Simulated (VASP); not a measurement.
# S (Fd-3m) in VASP: notebook, part 3 of 3

VASP 6.6.1.

### Step 5. Electric field gradients, PBE (23.80 Å³/atom)

This run uses another cell than the first one, of 23.80 Å³/atom.

INCAR reads:

```
SYSTEM = S
PREC = Accurate
ENCUT = 520
EDIFF = 1E-8
ISMEAR = -1
SIGMA = 0.05
LREAL = .FALSE.
LASPH = .TRUE.
NELM = 80
ALGO = Normal
ISIF = 2
LWAVE = .FALSE.
LCHARG = .FALSE.
GGA = PE
LEFG = .TRUE.
NBANDS = 13
```

KPOINTS reads:

```
regular mesh
0
G
  12 12 12
  0 0 0
```

POSCAR reads:

```
S
1.0
    0.0000000000      2.8766606276      2.8766606276
    2.8766606276      0.0000000000      2.8766606276
    2.8766606276      2.8766606276      0.0000000000
S
2
Direct
    0.0000000000      0.0000000000      0.0000000000
    0.2500000000      0.2500000000      0.2500000000
```

Potentials or basis: VASP PAW PBE potentials, release 64 (S).

Run with:

```
> cat potpaw_PBE.64/S/POTCAR > POTCAR
> mpirun -np 1 vasp_std > vasp.out
```

OUTCAR:

```text
SYSTEM = S
   PREC = Accurate
   ENCUT = 520
   EDIFF = 1E-8
   ISMEAR = -1
   LREAL = .FALSE.
   LASPH = .TRUE.
   NELM = 80
   ISIF = 2
   GGA = PE

 ion  position               nearest neighbor table
   1  0.000  0.000  0.000-   2 2.49   2 2.49   2 2.49   2 2.49
   2  0.250  0.250  0.250-   1 2.49   1 2.49   1 2.49   1 2.49

  LATTYP: Found a face centered cubic cell.
 ALAT       =     5.7533212552

  Lattice vectors:

 A1 = (   0.0000000000,   2.8766606276,   2.8766606276)
 A2 = (   2.8766606276,   0.0000000000,   2.8766606276)
 A3 = (   2.8766606276,   2.8766606276,   0.0000000000)

Analysis of symmetry for initial positions (statically):
=====================================================================
 Subroutine PRICEL returns:
 Original cell was already a primitive cell.

 Routine SETGRP: Setting up the symmetry group for a
 face centered cubic supercell.

 Subroutine GETGRP returns: Found 48 space group operations
[... 572 lines left out ...]
  volume of cell :       47.61
      direct lattice vectors                 reciprocal lattice vectors
     0.000000000  2.876660628  2.876660628    -0.173812648  0.173812648  0.173812648
     2.876660628  0.000000000  2.876660628     0.173812648 -0.173812648  0.173812648
     2.876660628  2.876660628  0.000000000     0.173812648  0.173812648 -0.173812648

 POSITION                                       TOTAL-FORCE (eV/Angst)
 -----------------------------------------------------------------------------------
      0.00000      0.00000      0.00000        -0.000000     -0.000000     -0.000000
      1.43833      1.43833      1.43833         0.000000      0.000000      0.000000
 -----------------------------------------------------------------------------------
    total drift:                                0.000000     -0.000000      0.000000

  FREE ENERGIE OF THE ION-ELECTRON SYSTEM (eV)
  ---------------------------------------------------
  free  energy   TOTEN  =        -6.2509179454 eV

  energy  without entropy=       -6.2337194898  energy(sigma->0) =       -6.24231872

 Electric field gradients (V/A^2)
---------------------------------------------------------------------
 ion       V_xx      V_yy      V_zz      V_xy      V_xz      V_yz
---------------------------------------------------------------------
   1       0.000     0.000     0.000    -0.000    -0.000    -0.000
   2      -0.000     0.000     0.000    -0.000    -0.000    -0.000
---------------------------------------------------------------------

 Electric field gradients after diagonalization (V/A^2)
 (convention: |V_zz| > |V_xx| > |V_yy|)
----------------------------------------------------------------------
 ion       V_xx      V_yy      V_zz     asymmetry (V_yy - V_xx)/ V_zz
----------------------------------------------------------------------
   1       0.000     0.000    -0.001       0.000
   2       0.000     0.000    -0.001       0.000
----------------------------------------------------------------------

           NMR quadrupolar parameters

 Cq : quadrupolar parameter    Cq=e*Q*V_zz/h
 eta: asymmetry parameters     (V_yy - V_xx)/ V_zz
 Q  : nuclear electric quadrupole moment in mb (millibarn)
----------------------------------------------------------------------
 ion       Cq(MHz)       eta       Q (mb)
----------------------------------------------------------------------
   1      -0.000       0.000       1.000
   2      -0.000       0.000       1.000
----------------------------------------------------------------------
```

OSZICAR:

```text
N       E                     dE             d eps       ncg     rms          rms(c)
DAV:   1     0.412523082820E+02    0.41252E+02   -0.49837E+03  1872   0.758E+02
DAV:   2    -0.378074834197E+01   -0.45033E+02   -0.42726E+02  2682   0.134E+02
DAV:   3    -0.622878237141E+01   -0.24480E+01   -0.24160E+01  2442   0.304E+01
DAV:   4    -0.625506501839E+01   -0.26283E-01   -0.26272E-01  2349   0.392E+00
DAV:   5    -0.625555085605E+01   -0.48584E-03   -0.48580E-03  2497   0.515E-01    0.148E+01
DAV:   6    -0.625241642669E+01    0.31344E-02   -0.13772E-03  2262   0.291E-01    0.885E+00
DAV:   7    -0.625080529476E+01    0.16111E-02   -0.31936E-03  2377   0.422E-01    0.663E-02
DAV:   8    -0.625088083130E+01   -0.75537E-04   -0.18668E-04  2332   0.913E-02    0.335E-02
DAV:   9    -0.625091579536E+01   -0.34964E-04   -0.30341E-05  2282   0.371E-02    0.895E-03
DAV:  10    -0.625091731842E+01   -0.15231E-05   -0.11661E-06  2468   0.663E-03    0.246E-03
DAV:  11    -0.625091795269E+01   -0.63427E-06   -0.80300E-07  2187   0.521E-03    0.317E-03
DAV:  12    -0.625091794536E+01    0.73383E-08   -0.65436E-09  2049   0.541E-04
   1 F= -.62509179E+01 E0= -.62423187E+01  d E =-.171985E-01
```

Run time: 36 s. Hardware: 1 thread of Intel Xeon 8259CL, shared host; peak memory 0.18 GiB.

Results:

- Free energy: -6.2509 eV
- Pressure: 0.8 GPa
- Band gap on the k mesh: zero (bands 6 and 7 overlap by 1.17 eV)
- Largest electric field gradient by atom: zero within the noise of the run

Levels at points of the mesh, in eV from the Fermi level:
```tsv
k point	band 4	band 5	band 6	band 7	band 8	band 9
(0.00, 0.00, 0.00)	-3.90	-3.90	-0.95	-0.95	-0.95	5.62
(0.50, 0.00, 0.00)	-4.67	-4.28	0.23	0.23	2.05	7.54
(0.50, 0.50, 0.00)	-5.54	-2.00	-2.00	2.35	2.35	6.81
```

### Step 6. Electric field gradients, PBE

INCAR reads:

```
PREC = Accurate ; ENCUT = 520
EDIFF = 1E-8 ; ISMEAR = -1
SIGMA = 0.05 ; LREAL = False
LASPH = True ; NELM = 60
ALGO = Normal ; ISIF = 2
LWAVE = False ; LCHARG = False
GGA = PE ; LEFG = True
NBANDS = 13
```

KPOINTS reads:

```
Automatic mesh
0
Gamma
  12 12 12
```

POSCAR reads:

```
S
1.0
    0.0000000000      2.8960981134      2.8960981134
    2.8960981134      0.0000000000      2.8960981134
    2.8960981134      2.8960981134      0.0000000000
S
2
Direct
    0.0000000000      0.0000000000      0.0000000000
    0.2500000000      0.2500000000      0.2500000000
```

Potentials or basis: VASP PAW PBE potentials, release 64 (S).

Run with:

```
> cat potpaw_PBE.64/S/POTCAR > POTCAR
> mpirun -np 1 vasp_std > vasp.out
```

OUTCAR:

```text
PREC = Accurate
   ENCUT = 520
   EDIFF = 1E-8
   ISMEAR = -1
   LREAL = False
   LASPH = True
   NELM = 60
   ISIF = 2
   GGA = PE

 ion  position               nearest neighbor table
   1  0.000  0.000  0.000-   2 2.51   2 2.51   2 2.51   2 2.51
   2  0.250  0.250  0.250-   1 2.51   1 2.51   1 2.51   1 2.51

  LATTYP: Found a face centered cubic cell.
 ALAT       =     5.7921962268

  Lattice vectors:

 A1 = (   0.0000000000,   2.8960981134,   2.8960981134)
 A2 = (   2.8960981134,   0.0000000000,   2.8960981134)
 A3 = (   2.8960981134,   2.8960981134,   0.0000000000)

Analysis of symmetry for initial positions (statically):
=====================================================================
 Subroutine PRICEL returns:
 Original cell was already a primitive cell.

 Routine SETGRP: Setting up the symmetry group for a
 face centered cubic supercell.

 Subroutine GETGRP returns: Found 48 space group operations
 (whereof 24 operations were pure point group operations)
 out of a pool of 48 trial point group operations.

The static configuration has the point symmetry T_d .
 The point group associated with its full space group is O_h .

Analysis of symmetry for dynamics (positions and initial velocities):
=====================================================================
 Subroutine PRICEL returns:
 Original cell was already a primitive cell.

 Routine SETGRP: Setting up the symmetry group for a
 face centered cubic supercell.

 Subroutine GETGRP returns: Found 48 space group operations
 (whereof 24 operations were pure point group operations)
 out of a pool of 48 trial point group operations.

The dynamic configuration has the point symmetry T_d .
 The point group associated with its full space group is O_h .

 Subroutine INISYM returns: Found 48 space group operations
 (whereof 24 operations are pure point group operations),
 and found     1 'primitive' translations

----------------------------------------------------------------------------------------

                                     Primitive cell

  volume of cell :      48.5814

  direct lattice vectors                    reciprocal lattice vectors
     0.000000000  2.896098113  2.896098113    -0.172646085  0.172646085  0.172646085
     2.896098113  0.000000000  2.896098113     0.172646085 -0.172646085  0.172646085
     2.896098113  2.896098113  0.000000000     0.172646085  0.172646085 -0.172646085

  length of vectors
     4.095701230  4.095701230  4.095701230     0.299031790  0.299031790  0.299031790

  position of ions in fractional coordinates (direct lattice)
     0.000000000  0.000000000  0.000000000
     0.250000000  0.250000000  0.250000000

  ion indices of the primitive-cell ions
   primitive index   ion index
                 1           1
                 2           2

----------------------------------------------------------------------------------------

 KPOINTS: Automatic mesh

Automatic generation of k-mesh.
 Grid dimensions read from file:
[... 83 lines left out ...]
   IMIX   =      4    mixing-type and parameters
     AMIX     =   0.40;   BMIX     =  1.00
     AMIX_MAG =   1.60;   BMIX_MAG =  1.00
  volume/ion in A,a.u.               =      24.29       163.92
  Fermi-wavevector in a.u.,A,eV,Ry     =   1.027177  1.941083 14.355408  1.055093
  Thomas-Fermi vector in A             =   2.161108
   LORBIT       =      0    0 simple, 1 ext, 2 COOP (PROOUT), +10 PAW based schemes
   GGA     = PE    functional components
   LHFCALC =     F    Hartree Fock is set to
   AEXX    =    0.0000 exact exchange contribution
   IVDW    =     0    specifies the selected vdW correction
   LEPSILON=     F    determine dielectric tensor
   LRPA    =     F    only Hartree local field effects (RPA)
 non-spin polarized calculation
  energy-cutoff  :      520.00
  volume of cell :       48.58
 maximum number of plane-waves:      1323
   NGX = 15   NGY = 15   NGZ = 15

 number of electron      11.9999997 magnetization

 Free energy of the ion-electron system (eV)
  ---------------------------------------------------
  ext. energy  EPLUGINS =         0.00000000
  ---------------------------------------------------
  free energy    TOTEN  =        -6.25342563 eV

  energy without entropy =       -6.23658216  energy(sigma->0) =       -6.24500390

 E-fermi :   3.4213     XC(G=0):  -8.6942

 val. band max:        3.4131279700   @ k =  -0.3333   0.3333   0.0000
 cond. band min:       3.4427919602   @ k =   0.3333   0.0000   0.0000
 fundamental gap:      0.0296639901
 Fermi energy:         3.4212608944

 k-point     1 :       0.0000    0.0000    0.0000
  band No.  band energies     occupation
      1     -12.2930      2.00000
      2      -5.6808      2.00000
      3      -0.3917      2.00000
      4      -0.3917      2.00000
      5      -0.3917      2.00000
      6       2.5098      2.00000
      7       2.5098      2.00000
      8       2.5098      2.00000
      9       9.0386      0.00000
     10      11.3028      0.00000
     11      11.3028      0.00000
     12      13.9785      0.00000
     13      13.9785      0.00000
[... 354 lines left out ...]
  band No.  band energies     occupation
      1     -10.8773      2.00000
      2      -8.5704      2.00000
      3      -2.1519      2.00000
      4      -1.3214      2.00000
      5       0.4598      2.00000
      6       3.5497      0.14241
      7       4.0511      0.00001
      8       5.1296      0.00000
      9       9.8932      0.00000
     10      11.3120      0.00000
     11      11.4531      0.00000
     12      13.4411      0.00000
     13      14.6877      0.00000

 [... further k-points ...]

------------------------ aborting loop because EDIFF is reached ----------------------------------------

  FORCE on cell =-STRESS in cart. coord.  units (eV):
  Direction    XX          YY          ZZ          XY          YZ          ZX
  --------------------------------------------------------------------------------------
  -------------------------------------------------------------------------------------
  Total       -0.0223002     -0.0223002     -0.0223002      0.0000000      0.0000000     -0.0000000
  in kB       -0.7354444     -0.7354444     -0.7354444      0.0000000      0.0000000     -0.0000000
  external PRESSURE =      -0.7354444 kB  Pullay stress =       0.0000000 kB

 VOLUME and BASIS-vectors are now :
 -----------------------------------------------------------------------------
  energy-cutoff  :      520.00
  volume of cell :       48.58
      direct lattice vectors                 reciprocal lattice vectors
     0.000000000  2.896098113  2.896098113    -0.172646085  0.172646085  0.172646085
     2.896098113  0.000000000  2.896098113     0.172646085 -0.172646085  0.172646085
     2.896098113  2.896098113  0.000000000     0.172646085  0.172646085 -0.172646085

 POSITION                                       TOTAL-FORCE (eV/Angst)
 -----------------------------------------------------------------------------------
      0.00000      0.00000      0.00000        -0.000000     -0.000000     -0.000000
      1.44805      1.44805      1.44805         0.000000      0.000000      0.000000
 -----------------------------------------------------------------------------------
    total drift:                                0.000000     -0.000000      0.000000

  FREE ENERGIE OF THE ION-ELECTRON SYSTEM (eV)
  ---------------------------------------------------
  free  energy   TOTEN  =        -6.2534256315 eV

  energy  without entropy=       -6.2365821642  energy(sigma->0) =       -6.24500390

 Electric field gradients (V/A^2)
---------------------------------------------------------------------
 ion       V_xx      V_yy      V_zz      V_xy      V_xz      V_yz
---------------------------------------------------------------------
   1       0.000     0.000    -0.000    -0.000    -0.000    -0.000
   2       0.000     0.000    -0.000    -0.000    -0.000    -0.000
---------------------------------------------------------------------

 Electric field gradients after diagonalization (V/A^2)
 (convention: |V_zz| > |V_xx| > |V_yy|)
----------------------------------------------------------------------
 ion       V_xx      V_yy      V_zz     asymmetry (V_yy - V_xx)/ V_zz
----------------------------------------------------------------------
   1       0.000     0.000    -0.000       0.000
   2       0.000     0.000    -0.000       0.000
----------------------------------------------------------------------

           NMR quadrupolar parameters

 Cq : quadrupolar parameter    Cq=e*Q*V_zz/h
 eta: asymmetry parameters     (V_yy - V_xx)/ V_zz
 Q  : nuclear electric quadrupole moment in mb (millibarn)
----------------------------------------------------------------------
 ion       Cq(MHz)       eta       Q (mb)
----------------------------------------------------------------------
   1      -0.000       0.000       1.000
   2      -0.000       0.000       1.000
----------------------------------------------------------------------
```

OSZICAR:

```text
N       E                     dE             d eps       ncg     rms          rms(c)
DAV:   1     0.419855747092E+02    0.41986E+02   -0.50289E+03  1872   0.758E+02
DAV:   2    -0.364771445978E+01   -0.45633E+02   -0.43391E+02  2638   0.135E+02
DAV:   3    -0.622884023944E+01   -0.25811E+01   -0.25492E+01  2457   0.312E+01
DAV:   4    -0.625712139251E+01   -0.28281E-01   -0.28269E-01  2333   0.406E+00
DAV:   5    -0.625764046386E+01   -0.51907E-03   -0.51903E-03  2507   0.538E-01    0.142E+01
DAV:   6    -0.625478783732E+01    0.28526E-02   -0.13531E-03  2340   0.293E-01    0.848E+00
DAV:   7    -0.625331378438E+01    0.14741E-02   -0.31003E-03  2417   0.421E-01    0.718E-02
DAV:   8    -0.625338978492E+01   -0.76001E-04   -0.17699E-04  2272   0.887E-02    0.335E-02
DAV:   9    -0.625342288985E+01   -0.33105E-04   -0.26412E-05  2307   0.342E-02    0.101E-02
DAV:  10    -0.625342510460E+01   -0.22147E-05   -0.16582E-06  2432   0.786E-03    0.278E-03
DAV:  11    -0.625342560430E+01   -0.49970E-06   -0.85527E-07  2197   0.553E-03    0.291E-03
DAV:  12    -0.625342562591E+01   -0.21610E-07   -0.77846E-09  2179   0.566E-04    0.352E-04
DAV:  13    -0.625342563150E+01   -0.55870E-08   -0.12647E-09  1691   0.254E-04
   1 F= -.62534256E+01 E0= -.62450039E+01  d E =-.168435E-01
```

stdout:

```text
POSCAR found type information on POSCAR S
 POSCAR found :  1 types and       2 ions
 scaLAPACK will be used
 LDA part: xc-table for (Slater+PW92), standard interpolation
 POSCAR, INCAR and KPOINTS ok, starting setup
 FFT: planning ... GRIDC
 FFT: planning ... GRID_SOFT
 FFT: planning ... GRID
 WAVECAR not read
 entering main loop
ion   1

ion   2
```

Run time: 39 s. Hardware: 1 thread of Intel Xeon 8259CL, shared host; peak memory 0.18 GiB.

Results:

| Item | Value |
| --- | --- |
| Free energy | -6.2534 eV |
| Pressure | -0.1 GPa |
| Band gap on the k mesh | zero (bands 6 and 7 overlap by 1.15 eV) |
| Largest electric field gradient by atom | zero within the noise of the run |

Levels at points of the mesh, in eV from the Fermi level:
| k point | band 2 | band 3 | band 4 | band 5 | band 6 | band 7 | band 8 | band 9 | band 10 | band 11 |
| --- | --- | --- | --- | --- | --- | --- | --- | --- | --- | --- |
| (0.00, 0.00, 0.00) | -9.10 | -3.81 | -3.81 | -3.81 | -0.91 | -0.91 | -0.91 | 5.62 | 7.88 | 7.88 |
| (0.50, 0.00, 0.00) | -11.77 | -4.57 | -4.57 | -4.23 | 0.24 | 0.24 | 1.96 | 7.53 | 8.26 | 8.58 |
| (0.50, 0.50, 0.00) | -13.22 | -5.42 | -5.42 | -1.97 | -1.97 | 2.28 | 2.28 | 6.80 | 6.80 | 10.13 |

### Step 7. Overview

| level | potentials or basis | cell | gap on the mesh (eV) | pressure (GPa) |
| --- | --- | --- | --- | --- |
| LDA | VASP PAW LDA potentials, release 64 (S) | a = 4.096 Å, angles 60.0°, 2 atoms | none | -3.7 |
| PBEsol | VASP PAW PBE potentials, release 64 (S) | a = 4.096 Å, angles 60.0°, 2 atoms | none | -2.5 |
| PBE | VASP PAW PBE potentials, release 64 (S) | a = 4.040 Å, angles 60.0°, 2 atoms | none | 1.8 |
| PBE | VASP PAW PBE potentials, release 64 (S) | a = 4.068 Å, angles 60.0°, 2 atoms | none | 0.8 |
| PBE | VASP PAW PBE potentials, release 64 (S) | a = 4.096 Å, angles 60.0°, 2 atoms | none | -0.1 |

Alike in all rows: task electric field gradients; no spin polarisation; k mesh 12 × 12 × 12; cutoff (eV) 520; smearing fermi-dirac 0.05 eV.

Caveats: the cell stands under tension (at least some runs); the PAW data sets were made with another functional, which shifts forces and pressure a little (at least some runs).

Total energies depend on the potentials used, so only differences within one code and one set of settings carry meaning.
